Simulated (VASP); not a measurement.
# MnSi7C8 (F-43m) in VASP: further runs

The runs below take MnSi7C8 through single point, with PBEsol+U.

Program: VASP 6.6.1. These are calculated values, not measurements. Logs are shortened: lines on timing, memory, paths and dates and some standing lists are left out, and cuts for length are marked.

### Step 1. The cell of the first run

It takes space group F-43m (No. 216, cubic). The conventional cell has a = 8.716 Å, b = 8.716 Å, c = 8.716 Å, α = 90.00°, β = 90.00°, γ = 90.00°. Within 2.6 Å of Mn (site symmetry -43m) lie 4 C at 1.97 Å. Within 2.5 Å of Si (site symmetry 2mm) lie 4 C at 1.87 to 1.88 Å. Within 2.5 Å of Si (site symmetry -43m) lie 4 C at 1.89 Å. C (site symmetry 3m) has 3 Si at 1.87 Å and 1 Mn at 1.97 Å within 2.5 Å. Within 2.5 Å of C (site symmetry 3m) lie 4 Si at 1.88 to 1.89 Å.

### Step 2. Single point, PBEsol+U, collinear spin, ferromagnetic start

File INCAR:

```
SYSTEM = MnSi7C8
ALGO = Normal ; EDIFF = 1E-7
ENCUT = 520 ; GGA = PS
ISIF = 2 ; ISMEAR = 0
ISPIN = 2 ; LASPH = .True.
LCHARG = .False. ; LDAU = .True.
LDAUJ = 0 0 0 ; LDAUL = 2 -1 -1
LDAUPRINT = 1 ; LDAUTYPE = 2
LDAUU = 3.5 0 0 ; LMAXMIX = 4
LORBIT = 11 ; LREAL = Auto
LWAVE = .False. ; MAGMOM = 3 0 0 0 0 0 0 0 0 0 0 0 0 0 0 0
NBANDS = 54 ; NELM = 150
PREC = Accurate ; SIGMA = 0.05
```

File KPOINTS:

```
k-points
0
Gamma
  3 3 3
  0 0 0
```

File POSCAR:

```
MnSi7C8
1.0
    0.0000000000      4.3580000000      4.3580000000
    4.3580000000      0.0000000000      4.3580000000
    4.3580000000      4.3580000000      0.0000000000
Mn Si C
1 7 8
Direct
    0.0000000000      0.0000000000      1.0000000000
    0.9988277849      0.9988277849      0.5011722151
    0.9988277849      0.5011722151      0.9988277849
    0.9988277849      0.5011722151      0.5011722151
    0.5011722151      0.9988277849      0.9988277849
    0.5011722151      0.9988277849      0.5011722151
    0.5011722151      0.5011722151      0.9988277849
    0.5000000000      0.5000000000      0.5000000000
    0.1304116123      0.1304116123      0.1304116123
    0.1304116123      0.1304116123      0.6087651631
    0.1304116123      0.6087651631      0.1304116123
    0.1252462076      0.6249179308      0.6249179308
    0.6087651631      0.1304116123      0.1304116123
    0.6249179308      0.1252462076      0.6249179308
    0.6249179308      0.6249179308      0.1252462076
    0.6249179308      0.6249179308      0.6249179308
```

Potentials or basis: VASP PAW PBE potentials, release 64 (Mn_pv, Si, C).

On the command line:

```bash
> cat potpaw_PBE.64/Mn_pv/POTCAR potpaw_PBE.64/Si/POTCAR potpaw_PBE.64/C/POTCAR > POTCAR
> mpirun -np 1 vasp_std > vasp.out
```

OUTCAR:

```text
SYSTEM = MnSi7C8
   EDIFF = 1E-7
   ENCUT = 520
   GGA = PS
   ISIF = 2
   ISMEAR = 0
   ISPIN = 2
   LASPH = .True.
   LORBIT = 11
   LREAL = Auto
   NELM = 150
   PREC = Accurate

 ion  position               nearest neighbor table
   1  0.000  0.000  0.000-  10 1.97  11 1.97  13 1.97   9 1.97   4 3.08   7 3.08   2 3.08   4 3.08
                             6 3.08   2 3.08   3 3.08   5 3.08   5 3.08   6 3.08   7 3.08   3 3.08
   2  0.999  0.999  0.501-   9 1.87  10 1.87  12 1.88  14 1.88   3 3.07   4 3.07   5 3.07   6 3.07
                             1 3.08   8 3.08   8 3.08   1 3.08   6 3.10   3 3.10   5 3.10   4 3.10
   3  0.999  0.501  0.999-   9 1.87  11 1.87  12 1.88  15 1.88   2 3.07   4 3.07   5 3.07   7 3.07
                             1 3.08   8 3.08   8 3.08   1 3.08   4 3.10   7 3.10   2 3.10   5 3.10
   4  0.999  0.501  0.501-  10 1.87  11 1.87  16 1.88  12 1.88   2 3.07   3 3.07   6 3.07   7 3.07
                             8 3.08   8 3.08   1 3.08   1 3.08   6 3.10   3 3.10   7 3.10   2 3.10
   5  0.501  0.999  0.999-   9 1.87  13 1.87  14 1.88  15 1.88   2 3.07   3 3.07   6 3.07   7 3.07
                             1 3.08   8 3.08   8 3.08   1 3.08   6 3.10   3 3.10   2 3.10   7 3.10
   6  0.501  0.999  0.501-  10 1.87  13 1.87  16 1.88  14 1.88   2 3.07   4 3.07   5 3.07   7 3.07
                             8 3.08   8 3.08   1 3.08   1 3.08   5 3.10   4 3.10   7 3.10   2 3.10
   7  0.501  0.501  0.999-  11 1.87  13 1.87  16 1.88  15 1.88   3 3.07   4 3.07   5 3.07   6 3.07
                             8 3.08   8 3.08   1 3.08   1 3.08   5 3.10   4 3.10   6 3.10   3 3.10
   8  0.500  0.500  0.500-  12 1.89  14 1.89  15 1.89  16 1.89   6 3.08   7 3.08   4 3.08   3 3.08
                             5 3.08   7 3.08   2 3.08   5 3.08   6 3.08   2 3.08   3 3.08   4 3.08
   9  0.130  0.130  0.130-   2 1.87   3 1.87   5 1.87   1 1.97
  10  0.130  0.130  0.609-   4 1.87   6 1.87   2 1.87   1 1.97
  11  0.130  0.609  0.130-   4 1.87   7 1.87   3 1.87   1 1.97
  12  0.125  0.625  0.625-   2 1.88   3 1.88   4 1.88   8 1.89
  13  0.609  0.130  0.130-   6 1.87   7 1.87   5 1.87   1 1.97
  14  0.625  0.125  0.625-   2 1.88   5 1.88   6 1.88   8 1.89
  15  0.625  0.625  0.125-   3 1.88   5 1.88   7 1.88   8 1.89
  16  0.625  0.625  0.625-   4 1.88   6 1.88   7 1.88   8 1.89

  LATTYP: Found a face centered cubic cell.
 ALAT       =     8.7160000000

  Lattice vectors:

 A1 = (   0.0000000000,   4.3580000000,   4.3580000000)
 A2 = (   4.3580000000,   0.0000000000,   4.3580000000)
 A3 = (   4.3580000000,   4.3580000000,   0.0000000000)

Analysis of symmetry for initial positions (statically):
=====================================================================
 Subroutine PRICEL returns:
 Original cell was already a primitive cell.

 Routine SETGRP: Setting up the symmetry group for a
 face centered cubic supercell.

 Subroutine GETGRP returns: Found 24 space group operations
 (whereof 24 operations were pure point group operations)
 out of a pool of 48 trial point group operations.

The static configuration has the point symmetry T_d .

Analysis of symmetry for dynamics (positions and initial velocities):
[... 224 lines left out ...]

 spin component 1

 k-point     1 :       0.0000    0.0000    0.0000
  band No.  band energies     occupation
      1     -41.1149      1.00000
      2     -41.1149      1.00000
      3     -41.1149      1.00000
      4      -7.3466      1.00000
      5      -3.9158      1.00000
      6      -3.9158      1.00000
[... 193 lines left out ...]
     47      13.8219      0.00000
     48      15.3953      0.00000
 Fermi energy:         8.5073272951

 spin component 2

 k-point     1 :       0.0000    0.0000    0.0000
  band No.  band energies     occupation
      1     -37.4908      1.00000
      2     -37.4908      1.00000
      3     -37.4908      1.00000
      4      -7.3637      1.00000
      5      -3.9358      1.00000
      6      -3.9358      1.00000
[... 193 lines left out ...]
     47      14.1792      0.00000
     48      15.4226      0.00000
 [bands above 48 left out]

------------------------ aborting loop because EDIFF is reached ----------------------------------------

  FORCE on cell =-STRESS in cart. coord.  units (eV):
  Direction    XX          YY          ZZ          XY          YZ          ZX
  --------------------------------------------------------------------------------------
  -------------------------------------------------------------------------------------
  Total        4.6877154      4.6877154      4.6877154      0.0000000     -0.0000000      0.0000000
  in kB       45.3711879     45.3711879     45.3711879      0.0000000     -0.0000000      0.0000000
  external PRESSURE =      45.3711879 kB  Pullay stress =       0.0000000 kB

 VOLUME and BASIS-vectors are now :
 -----------------------------------------------------------------------------
  energy-cutoff  :      520.00
  volume of cell :      165.54
      direct lattice vectors                 reciprocal lattice vectors
     0.000000000  4.358000000  4.358000000    -0.114731528  0.114731528  0.114731528
     4.358000000  0.000000000  4.358000000     0.114731528 -0.114731528  0.114731528
     4.358000000  4.358000000  0.000000000     0.114731528  0.114731528 -0.114731528

 POSITION                                       TOTAL-FORCE (eV/Angst)
 -----------------------------------------------------------------------------------
      0.00000      0.00000      0.00000        -0.000000     -0.000000     -0.000000
      6.53700      6.53700      8.70578        -0.000000     -0.000000     -0.003222
      6.53700      8.70578      6.53700        -0.000000     -0.003222     -0.000000
      4.36822      6.53700      6.53700         0.003222     -0.000000     -0.000000
      8.70578      6.53700      6.53700        -0.003222     -0.000000     -0.000000
      6.53700      4.36822      6.53700        -0.000000      0.003222     -0.000000
[... 8 lines left out ...]
      3.26922      3.26922      5.44678         0.000185      0.000185     -0.000185
      5.44678      5.44678      5.44678        -0.000185     -0.000185     -0.000185
 -----------------------------------------------------------------------------------
    total drift:                                0.000002      0.000002      0.000002

  FREE ENERGIE OF THE ION-ELECTRON SYSTEM (eV)
  ---------------------------------------------------
  free  energy   TOTEN  =      -125.6183523838 eV

  energy  without entropy=     -125.6159394852  energy(sigma->0) =     -125.61714593

 total charge

# of ion       s       p       d       tot
------------------------------------------
    1        0.423   6.363   5.075  11.862
    2        0.709   0.984   0.000   1.692
    3        0.709   0.984   0.000   1.692
    4        0.709   0.984   0.000   1.692
    5        0.709   0.984   0.000   1.692
    6        0.709   0.984   0.000   1.692
[... 8 lines left out ...]
   15        0.833   1.704   0.000   2.538
   16        0.833   1.704   0.000   2.538
--------------------------------------------------
tot         12.151  26.677   5.075  43.904

 magnetization (x)

# of ion       s       p       d       tot
------------------------------------------
    1        0.026  -0.004   3.372   3.394
    2        0.006   0.010   0.000   0.016
    3        0.006   0.010   0.000   0.016
    4        0.006   0.010   0.000   0.016
    5        0.006   0.010   0.000   0.016
    6        0.006   0.010   0.000   0.016
[... 8 lines left out ...]
   15       -0.000  -0.002   0.000  -0.002
   16       -0.000  -0.002   0.000  -0.002
--------------------------------------------------
tot          0.044  -0.419   3.372   2.997
```

stdout:

```text
POSCAR found type information on POSCAR MnSiC
 POSCAR found :  3 types and      16 ions
 scaLAPACK will be used
 -----------------------------------------------------------------------------
|                                                                             |
|                                                                             |
|     You enforced a specific xc type in the INCAR file but a different       |
|     I HOPE YOU KNOW WHAT YOU ARE DOING!                                     |
|                                                                             |
 -----------------------------------------------------------------------------

 LDA part: xc-table for (Slater+PW92), standard interpolation
 POSCAR, INCAR and KPOINTS ok, starting setup
 FFT: planning ... GRIDC
 FFT: planning ... GRID_SOFT
 FFT: planning ... GRID
 WAVECAR not read
 entering main loop
```

Run time: 2.3 min. Hardware: 1 thread of Intel Xeon Platinum 8488C (Sapphire Rapids), shared host; peak memory 0.41 GiB.

Results:

```yaml
Free_energy: -125.6184 eV
Pressure: 4.5 GPa
Largest_force: 0.113 eV/Å
Band_gap_on_the_k_mesh: zero (filled and empty bands overlap)
Net_moment: 3.00 μB per cell
Site_moments: Mn +3.39; Si +0.02, +0.00; C -0.12, -0.00 μB
Valence_electrons_inside_the_program's_atomic_spheres: Mn 11.86; Si 1.69, 1.68; C 2.51, 2.54
```

Forces on the atoms (eV/Å):
```
Mn   0.000  0.000  0.000
Si   0.000  0.000 -0.003
Si   0.000 -0.003  0.000
Si   0.003  0.000  0.000
Si  -0.003  0.000  0.000
Si   0.000  0.003  0.000
Si   0.000  0.000  0.003
Si   0.000  0.000  0.000
C   -0.065 -0.065 -0.065
C    0.065  0.065 -0.065
C    0.065 -0.065  0.065
C    0.000  0.000  0.000
C   -0.065  0.065  0.065
C    0.000  0.000  0.000
C    0.000  0.000  0.000
C    0.000  0.000  0.000
```

Eigenvalues of the final occupation matrices:
| site | spin | trace | eigenvalues |
| --- | --- | --- | --- |
| site 1 d | 1 | 4.24 | 0.80 0.80 0.80 0.93 0.93 |
| site 1 d | 2 | 0.86 | 0.05 0.05 0.25 0.25 0.25 |

Caveat: the k points lie up to 0.42 Å⁻¹ apart; the PAW data sets were made with another functional, which shifts forces and pressure a little; the U is typed as a test and isn't derived for this compound. The state reached can hang on the start; a lower one may exist.

### Step 3. Single point, PBEsol+U, collinear spin

File INCAR:

```
  PREC = Accurate
  ENCUT = 520
  EDIFF = 1E-7
  ISMEAR = 0
  SIGMA = 0.05
  LREAL = Auto
  LASPH = T
  NELM = 150
  ALGO = Normal
  ISIF = 2
  LWAVE = F
  LCHARG = T
  ISPIN = 2
  MAGMOM = 3.33 0.01 0.01 0.01 0.01 0.01 0.01 0 -0.15 -0.15 -0.15 0 -0.15 0 0 0
  LORBIT = 11
  LMAXMIX = 4
  LDAU = T
  LDAUTYPE = 2
  LDAUL = 2 -1 -1
  LDAUU = 3.5 0 0
  LDAUJ = 0 0 0
  LDAUPRINT = 1
  GGA = PS
  LELF = T
  LVHAR = T
  NBANDS = 54
```

File KPOINTS:

```
Automatic mesh
0
Gamma
  3 3 3
```

POSCAR is that of step 2.

Potentials or basis: VASP PAW PBE potentials, release 64 (Mn_pv, Si, C).

On the command line:

```bash
> cat potpaw_PBE.64/Mn_pv/POTCAR potpaw_PBE.64/Si/POTCAR potpaw_PBE.64/C/POTCAR > POTCAR
> mpirun -np 1 vasp_std > vasp.out
```

Wall time 2.2 min (1 thread of Intel Xeon Platinum 8488C (Sapphire Rapids), shared host); peak memory 0.42 GiB.

The run converged. Its results:

- Free energy: -125.6184 eV
- Pressure: 4.5 GPa
- Largest force: 0.113 eV/Å
- Band gap on the k mesh: zero (filled and empty bands overlap)
- Net moment: 3.00 μB per cell
- Site moments: Mn +3.39; Si +0.02, +0.00; C -0.12, -0.00 μB
- Valence electrons inside the program's atomic spheres: Mn 11.86; Si 1.69, 1.68; C 2.51, 2.54

Forces on the atoms (eV/Å):
```
Mn   0.000  0.000  0.000
Si   0.000  0.000 -0.003
Si   0.000 -0.003  0.000
Si   0.003  0.000  0.000
Si  -0.003  0.000  0.000
Si   0.000  0.003  0.000
Si   0.000  0.000  0.003
Si   0.000  0.000  0.000
C   -0.065 -0.065 -0.065
C    0.065  0.065 -0.065
C    0.065 -0.065  0.065
C    0.000  0.000  0.000
C   -0.065  0.065  0.065
C    0.000  0.000  0.000
C    0.000  0.000  0.000
C    0.000  0.000  0.000
```

Levels at points of the mesh, in eV from the Fermi level:
Spin up:
| k point | band 35 | band 36 | band 37 | band 38 | band 39 | band 40 | band 41 | band 42 |
| --- | --- | --- | --- | --- | --- | --- | --- | --- |
| (0.00, 0.00, 0.00) | -1.04 | -1.04 | -1.04 | 0.64 | 0.64 | 0.64 | 2.20 | 2.20 |
Spin down:
```
           k point  band 33  band 34  band 35  band 36  band 37  band 38
(0.00, 0.00, 0.00)    -0.97    -0.97    -0.97     0.76     0.76     0.76
```

Eigenvalues of the final occupation matrices:
| site | spin | trace | eigenvalues |
| --- | --- | --- | --- |
| site 1 d | 1 | 4.24 | 0.80 0.80 0.80 0.93 0.93 |
| site 1 d | 2 | 0.86 | 0.05 0.05 0.25 0.25 0.25 |

Caveat: the k points lie up to 0.42 Å⁻¹ apart; the PAW data sets were made with another functional, which shifts forces and pressure a little; the U is typed as a test and isn't derived for this compound.

[end of part 1 of 2]
